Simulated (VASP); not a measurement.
# BN in VASP: further runs, part 2 of 2

VASP 6.6.1. The steps go on from the part before.

## (3) Single point, PBE

INCAR reads:

```
SYSTEM = BN
  ALGO = Normal
  EDIFF = 1E-6
  ENCUT = 520
  GGA = PE
  ISIF = 2
  ISMEAR = -1
  LASPH = .True.
  LCHARG = .True.
  LELF = .True.
  LREAL = Auto
  LVHAR = .True.
  LWAVE = .False.
  NBANDS = 51
  NELM = 100
  PREC = Accurate
  SIGMA = 0.05
```

KPOINTS reads:

```
k-points
0
Gamma
  2 2 1
  0 0 0
```

POSCAR reads:

```
BN
1.0
    7.5300000000      0.0000000000      0.0000000000
   -3.7650000000      6.5211710000      0.0000000000
    0.0000000000      0.0000000000     13.0000000000
B N
9 9
Direct
   -0.0177577488     -0.0070692825      0.0731615385
    0.0059911592      0.3347711630      0.0785153846
    0.0130954384      0.6712904784      0.0765692308
    0.3336783848      0.0117923606      0.0613230769
    0.3238925008      0.3254476842      0.1052846154
    0.3394452655      0.6598201458      0.0696461538
    0.6596583232      0.0069926091      0.0642923077
    0.6784073231      0.3394175678      0.0942384615
    0.6624227855      0.6603568592      0.0784461538
    0.2167492933      0.1004574178      0.0883076923
    0.2177457542      0.4260891180      0.0830000000
    0.2243658327      0.7695550385      0.0484307692
    0.5549571552      0.1161294498      0.0825461538
    0.5581219283      0.4446900718      0.1051461538
    0.5559124537      0.7833255714      0.0623461538
    0.8865928917      0.1139825961      0.0585538462
    0.9133362482      0.4648398271      0.0884230769
    0.8731306073      0.7787711747      0.0684769231
```

Potentials or basis: VASP PAW PBE potentials, release 64 (B, N).

Started as:

```bash
$ cat potpaw_PBE.64/B/POTCAR potpaw_PBE.64/N/POTCAR > POTCAR
$ mpirun -np 1 vasp_std > vasp.out
```

OUTCAR:

```text
SYSTEM = BN
   EDIFF = 1E-6
   ENCUT = 520
   GGA = PE
   ISIF = 2
   ISMEAR = -1
   LASPH = .True.
   LREAL = Auto
   NELM = 100
   PREC = Accurate

 ion  position               nearest neighbor table
   1  0.982  0.993  0.073-  18 1.40  16 1.43  10 1.54
   2  0.006  0.335  0.079-  11 1.39  16 1.46  17 1.46
   3  0.013  0.671  0.077-  17 1.36  12 1.43  18 1.62
   4  0.334  0.012  0.061-  10 1.39  13 1.47  12 1.59
   5  0.324  0.325  0.105-  11 1.38  10 1.48  14 1.53
   6  0.339  0.660  0.070-  15 1.42  12 1.49  11 1.53
[... 10 lines left out ...]
  17  0.913  0.465  0.088-   3 1.36   2 1.46   8 1.54
  18  0.873  0.779  0.068-   9 1.38   1 1.40   3 1.62

  LATTYP: Found a hexagonal cell.
 ALAT       =     7.5300000000
 C/A-ratio  =     1.7264276228

  Lattice vectors:

 A1 = (   7.5300000000,   0.0000000000,   0.0000000000)
 A2 = (  -3.7650000000,   6.5211710000,   0.0000000000)
 A3 = (   0.0000000000,   0.0000000000,  13.0000000000)

Analysis of symmetry for initial positions (statically):
=====================================================================
 Subroutine PRICEL returns:
 Original cell was already a primitive cell.

 Routine SETGRP: Setting up the symmetry group for a
 hexagonal supercell.

 Subroutine GETGRP returns: Found  1 space group operations
 (whereof  1 operations were pure point group operations)
 out of a pool of 24 trial point group operations.

The static configuration has the point symmetry C_1 .

Analysis of symmetry for dynamics (positions and initial velocities):
=====================================================================
 Subroutine PRICEL returns:
 Original cell was already a primitive cell.

 Routine SETGRP: Setting up the symmetry group for a
 hexagonal supercell.

 Subroutine GETGRP returns: Found  1 space group operations
 (whereof  1 operations were pure point group operations)
 out of a pool of 24 trial point group operations.

The dynamic configuration has the point symmetry C_1 .

 Subroutine INISYM returns: Found  1 space group operations
 (whereof  1 operations are pure point group operations),
 and found     1 'primitive' translations

----------------------------------------------------------------------------------------

                                     Primitive cell

  volume of cell :     638.3574

  direct lattice vectors                    reciprocal lattice vectors
     7.530000000  0.000000000  0.000000000     0.132802125  0.076673346  0.000000000
    -3.765000000  6.521171000  0.000000000     0.000000000  0.153346692  0.000000000
     0.000000000  0.000000000 13.000000000     0.000000000  0.000000000  0.076923077

  length of vectors
     7.530000000  7.529999748 13.000000000     0.153346687  0.153346692  0.076923077

  position of ions in fractional coordinates (direct lattice)
     0.982242251  0.992930718  0.073161539
     0.005991159  0.334771163  0.078515385
     0.013095438  0.671290478  0.076569231
     0.333678385  0.011792361  0.061323077
     0.323892501  0.325447684  0.105284615
     0.339445265  0.659820146  0.069646154
[... 10 lines left out ...]
     0.913336248  0.464839827  0.088423077
     0.873130607  0.778771175  0.068476923
[... 44 lines left out ...]
 ===========================================

 Found      4 irreducible k-points:

 Following reciprocal coordinates:
            Coordinates               Weight
  0.000000  0.000000  0.000000      1.000000
  0.500000  0.000000  0.000000      1.000000
  0.000000  0.500000  0.000000      1.000000
  0.500000  0.500000  0.000000      1.000000
   k-points           NKPTS =      4   k-points in BZ     NKDIM =      4   number of bands    NBANDS=     51
   number of dos      NEDOS =    301   number of ions     NIONS =     18
   total plane-waves  NPLWV = 307328
   dimension x,y,z NGX =    56 NGY =   56 NGZ =   98
   dimension x,y,z NGXF=   112 NGYF=  112 NGZF=  196
   ions per type =               9   9
   NGX,Y,Z   is equivalent  to a cutoff of  12.36, 12.36, 12.53 a.u.
   NGXF,Y,Z  is equivalent  to a cutoff of  24.73, 24.73, 25.06 a.u.
 SYSTEM =  BN
   PREC   = accura    normal or accurate (medium, high low for compatibility)
   ISTART =      0    job   : 0-new  1-cont  2-samecut
   ICHARG =      2    charge: 1-file 2-atom 10-const
   ISPIN  =      1    spin polarized calculation?
   LNONCOLLINEAR =      F non collinear calculations
   LSORBIT =      F    spin-orbit coupling
   LASPH  =      T    aspherical Exc in radial PAW
   ENCUT  =  520.0 eV  38.22 Ry    6.18 a.u.  14.00 14.00 24.17*2*pi/ulx,y,z
   NELM   =    100;   NELMIN=  2; NELMDL= -5     # of ELM steps
   EDIFF  = 0.1E-05   stopping-criterion for ELM
   LREAL  =      T    real-space projection
   EDIFFG = 0.1E-04   stopping-criterion for IOM
   NSW    =      0    number of steps for IOM
   IBRION =     -1    ionic relax: 0-MD 1-quasi-New 2-CG
   NFREE  =      0    steps in history (QN), initial steepest desc. (CG)
   ISIF   =      2    stress and relaxation
   ISYM   =      2    0-nonsym 1-usesym 2-fastsym
   POTIM  = 0.5000    time-step for ionic-motion
   TEBEG  =    0.0;   TEEND  =   0.0 temperature during run
   PSTRESS=    0.0 pullay stress
   NELECT =      72.0000    total number of electrons
   NUPDOWN=      -1.0000    fix difference up-down
   EMIN   =  10.00;   EMAX   =-10.00  energy-range for DOS
   EFERMI =   0.00;   METHOD = LEGACY
   ISMEAR =    -1;   SIGMA  =   0.05  broadening in eV -4-tet -1-fermi 0-gaus
   EFERMI_NEDOS =   21; number of points for ismear=-14 and -15
   IALGO  =     38    algorithm
   IMIX   =      4    mixing-type and parameters
     AMIX     =   0.40;   BMIX     =  1.00
     AMIX_MAG =   1.60;   BMIX_MAG =  1.00
  volume/ion in A,a.u.               =      35.46       239.32
  Fermi-wavevector in a.u.,A,eV,Ry     =   0.790978  1.494732  8.512431  0.625646
  Thomas-Fermi vector in A             =   1.896427
   LORBIT       =      0    0 simple, 1 ext, 2 COOP (PROOUT), +10 PAW based schemes
   GGA     = PE    functional components
   LHFCALC =     F    Hartree Fock is set to
   AEXX    =    0.0000 exact exchange contribution
   IVDW    =     0    specifies the selected vdW correction
   LEPSILON=     F    determine dielectric tensor
   LRPA    =     F    only Hartree local field effects (RPA)
 non-spin polarized calculation
  energy-cutoff  :      520.00
  volume of cell :      638.36
 maximum number of plane-waves:     17178
   NGX = 29   NGY = 29   NGZ = 49

 number of electron      72.0000005 magnetization

 Free energy of the ion-electron system (eV)
  ---------------------------------------------------
  ext. energy  EPLUGINS =         0.00000000
  ---------------------------------------------------
  free energy    TOTEN  =      -155.55062273 eV

  energy without entropy =     -155.55062273  energy(sigma->0) =     -155.55062273

 E-fermi :  -2.5269     XC(G=0):  -3.2537

 val. band max:       -3.6996506520   @ k =   0.0000   0.0000   0.0000
 cond. band min:       0.4108460865   @ k =   0.0000   0.0000   0.0000
 fundamental gap:      4.1104967385
 Fermi energy:        -2.5269478117

 k-point     1 :       0.0000    0.0000    0.0000
  band No.  band energies     occupation
      1     -21.3429      2.00000
      2     -19.7996      2.00000
      3     -19.5524      2.00000
      4     -19.5058      2.00000
      5     -19.3072      2.00000
      6     -19.2239      2.00000
[... 193 lines left out ...]
     47       3.4804      0.00000
     48       3.5741      0.00000
 [bands above 48 left out]

------------------------ aborting loop because EDIFF is reached ----------------------------------------

  FORCE on cell =-STRESS in cart. coord.  units (eV):
  Direction    XX          YY          ZZ          XY          YZ          ZX
  --------------------------------------------------------------------------------------
  -------------------------------------------------------------------------------------
  Total        0.2237210     -3.8056456     -2.0577500      0.5103024     -0.6434244     -0.8728688
  in kB        0.5615047     -9.5515753     -5.1646307      1.2807792     -1.6148945     -2.1907643
  external PRESSURE =      -4.7182338 kB  Pullay stress =       0.0000000 kB

 VOLUME and BASIS-vectors are now :
 -----------------------------------------------------------------------------
  energy-cutoff  :      520.00
  volume of cell :      638.36
      direct lattice vectors                 reciprocal lattice vectors
     7.530000000  0.000000000  0.000000000     0.132802125  0.076673346  0.000000000
    -3.765000000  6.521171000  0.000000000     0.000000000  0.153346692  0.000000000
     0.000000000  0.000000000 13.000000000     0.000000000  0.000000000  0.076923077

 POSITION                                       TOTAL-FORCE (eV/Angst)
 -----------------------------------------------------------------------------------
      3.65790      6.47507      0.95110         1.913332      1.380812     -0.543820
     -1.21530      2.18310      1.02070        -1.566692     -0.807064     -0.542983
     -2.42880      4.37760      0.99540        -2.222158      2.904363     -1.560838
      2.46820      0.07690      0.79720         1.802484     -3.150341      1.636735
      1.21360      2.12230      1.36870         3.367521     -1.143312     -1.812204
      0.07180      4.30280      0.90540        -1.971941      0.052221     -0.873753
[... 10 lines left out ...]
      5.12730      3.03130      1.14950        -2.251999     -5.811481      0.563697
      3.64260      5.07850      0.89020         4.990551     -1.220292      0.607496
 -----------------------------------------------------------------------------------
    total drift:                               -0.001304      0.002160      0.000306

  FREE ENERGIE OF THE ION-ELECTRON SYSTEM (eV)
  ---------------------------------------------------
  free  energy   TOTEN  =      -155.5506227251 eV

  energy  without entropy=     -155.5506227250  energy(sigma->0) =     -155.55062273
```

It took 8.8 min on 1 thread of AMD EPYC, shared host; peak memory 0.59 GiB.

Results:

```
Free energy            : -155.5506 eV
Largest force          : 6.258 eV/Å
Band gap on the k mesh : 4.11 eV
```

Forces in eV/Å, atoms in the order of the input:
```
B    1.913  1.381 -0.544
B   -1.567 -0.807 -0.543
B   -2.222  2.904 -1.561
B    1.802 -3.150  1.637
B    3.368 -1.143 -1.812
B   -1.972  0.052 -0.874
B    2.028 -0.894  0.028
B   -0.600  0.920  0.021
B   -1.952  0.726  0.109
N   -2.526  1.007  0.010
N    0.338  4.511  0.535
N    0.082  2.512  1.175
N   -0.176  0.941 -1.027
N   -0.618 -0.676 -0.308
N    0.723 -1.776  0.809
N   -1.359  0.525  1.173
N   -2.252 -5.811  0.564
N    4.991 -1.220  0.607
```

Caveat: the k points lie up to 0.48 Å⁻¹ apart; the atoms stand as in a frame of molecular dynamics.

## (4) Molecular dynamics, PBE

INCAR reads:

```
SYSTEM = BN
PREC     = Accurate       ! precision mode
ENCUT    = 520            ! plane-wave cutoff, eV
EDIFF    = 1E-5           ! SCF threshold, eV
ISMEAR   = -1             ! smearing method
SIGMA    = 0.05           ! smearing width, eV
LREAL    = Auto         
LASPH    = .True.         ! aspherical terms in the spheres
NELM     = 100            ! most SCF steps
ALGO     = Normal         ! electronic algorithm
ISIF     = 2              ! what is computed and relaxed
LWAVE    = .False.        ! write WAVECAR
LCHARG   = .True.         ! write CHGCAR
GGA      = PE             ! functional
IBRION   = 0              ! ionic algorithm
NSW      = 40             ! ionic steps
POTIM    = 1.0            ! step
TEBEG    = 1400.0       
TEEND    = 1400.0       
ISYM     = 0            
NELMIN   = 4            
RANDOM_SEED= 416384 0 0   
MDALGO   = 1            
ANDERSEN_PROB= 0.0
```

KPOINTS reads:

```
Automatic mesh
0
Gamma
  2 2 1
  0 0 0
```

POSCAR reads:

```
BN
1.0
    7.5300000000      0.0000000000      0.0000000000
   -3.7650000000      6.5211710000      0.0000000000
    0.0000000000      0.0000000000     13.0000000000
B N
9 9
Direct
   -0.0174048400     -0.0042038500      0.0740881200
    0.0036877100      0.3269942200      0.0853692000
    0.0150243200      0.6689318500      0.0730684300
    0.3382490500      0.0069942900      0.0826581000
    0.3324025900      0.3193399300      0.0750780700
    0.3250847800      0.6652221400      0.0820765600
    0.6580861300     -0.0108225800      0.0792664500
    0.6750662800      0.3522390700      0.0735201900
    0.6736832800      0.6706843300      0.0806722400
    0.2181931900      0.1054135800      0.0764878500
    0.2221795200      0.4300171500      0.0782881000
    0.2246100500      0.7851892400      0.0691455200
    0.5604076400      0.1213597400      0.0786755900
    0.5654314600      0.4531672900      0.0730275400
    0.5435948600      0.7739890900      0.0725699200
    0.8770733100      0.1125763200      0.0692967500
    0.8993957400      0.4463462000      0.0837367100
    0.8861203300      0.7755074700      0.0806693200
```

Started as:

```bash
$ cat potpaw_PBE.64/B/POTCAR potpaw_PBE.64/N/POTCAR > POTCAR
$ mpirun -np 1 vasp_std > vasp.out
```

It took 1.7 h on 1 thread of AMD EPYC, shared host; peak memory 0.84 GiB.

Step by step:
| step | potential energy change (eV) | largest force (eV/Å) | pressure (GPa) | volume (Å³) | temperature (K) |
| --- | --- | --- | --- | --- | --- |
| 1 | 0.0000 | 4.5693 | 0.39 | 638.36 | 1422 |
| 2 | -0.0602 | 4.1436 | 0.23 | 638.36 | 1449 |
| 3 | 0.0287 | 4.2104 | 0.13 | 638.36 | 1409 |
| 4 | 0.2479 | 5.6388 | 0.12 | 638.36 | 1311 |
| 5 | 0.5453 | 6.7649 | 0.16 | 638.36 | 1178 |
| 6 | 0.8542 | 7.5121 | 0.23 | 638.36 | 1039 |
| 7 | 1.1119 | 7.8624 | 0.32 | 638.36 | 923 |
| 8 | 1.2743 | 7.8300 | 0.39 | 638.36 | 849 |
| 9 | 1.3235 | 7.4597 | 0.42 | 638.36 | 827 |
| 10 | 1.2681 | 6.8264 | 0.43 | 638.36 | 851 |
| 11 | 1.1350 | 6.0521 | 0.41 | 638.36 | 911 |
| 12 | 0.9572 | 6.3764 | 0.37 | 638.36 | 991 |
| 13 | 0.7619 | 6.6048 | 0.31 | 638.36 | 1079 |
| 14 | 0.5629 | 6.6067 | 0.25 | 638.36 | 1169 |
| 15 | 0.3628 | 6.4658 | 0.18 | 638.36 | 1260 |
| 16 | 0.1625 | 6.4958 | 0.09 | 638.36 | 1351 |
| 17 | -0.0269 | 5.9923 | 0.00 | 638.36 | 1437 |
| 18 | -0.1777 | 5.0334 | -0.08 | 638.36 | 1504 |
| 19 | -0.2524 | 4.7693 | -0.14 | 638.36 | 1537 |
| 20 | -0.2189 | 5.3568 | -0.16 | 638.36 | 1521 |
| 21 | -0.0704 | 5.6919 | -0.14 | 638.36 | 1455 |
| 22 | 0.1651 | 5.9824 | -0.09 | 638.36 | 1349 |
| 23 | 0.4312 | 6.6770 | -0.04 | 638.36 | 1230 |
| 24 | 0.6667 | 6.9739 | -0.01 | 638.36 | 1124 |
| 25 | 0.8327 | 7.1915 | -0.04 | 638.36 | 1048 |
| 26 | 0.9247 | 7.0522 | -0.10 | 638.36 | 1006 |
| 27 | 0.9639 | 6.5985 | -0.20 | 638.36 | 987 |
| 28 | 0.9774 | 5.9149 | -0.32 | 638.36 | 980 |
| 29 | 0.9827 | 5.3365 | -0.43 | 638.36 | 978 |
| 30 | 0.9833 | 5.3251 | -0.53 | 638.36 | 978 |
| 31 | 0.9743 | 5.1834 | -0.61 | 638.36 | 982 |
| 32 | 0.9512 | 4.8880 | -0.68 | 638.36 | 993 |
| 33 | 0.9162 | 4.8513 | -0.72 | 638.36 | 1008 |
| 34 | 0.8809 | 5.1903 | -0.74 | 638.36 | 1024 |
| 35 | 0.8641 | 5.4061 | -0.73 | 638.36 | 1031 |
| 36 | 0.8869 | 5.5689 | -0.69 | 638.36 | 1020 |
| 37 | 0.9634 | 5.3506 | -0.63 | 638.36 | 985 |
| 38 | 1.0911 | 5.3487 | -0.54 | 638.36 | 927 |
| 39 | 1.2438 | 6.1513 | -0.45 | 638.36 | 859 |
| 40 | 1.3738 | 7.0924 | -0.37 | 638.36 | 802 |

Caveat: the k points lie up to 0.48 Å⁻¹ apart.

## (5) The runs side by side

```csv
task,cell,gap on the mesh (eV),largest force (eV/Å)
single point,"as given, atomic positions A",4.28,6.94
single point,"as given, atomic positions B",4.11,6.26
molecular dynamics,"as given, atomic positions C",-,-
```

Alike in all rows: level PBE; potentials or basis VASP PAW PBE potentials, release 64 (B, N); no spin polarisation; k mesh 2 × 2 × 1; cutoff (eV) 520; smearing fermi-dirac 0.05 eV.

Caveats: all runs use coarse meshes; the atoms stand as in a frame of molecular dynamics (at least some runs).

Total energies depend on the potentials used, so only differences within one code and one set of settings carry meaning.
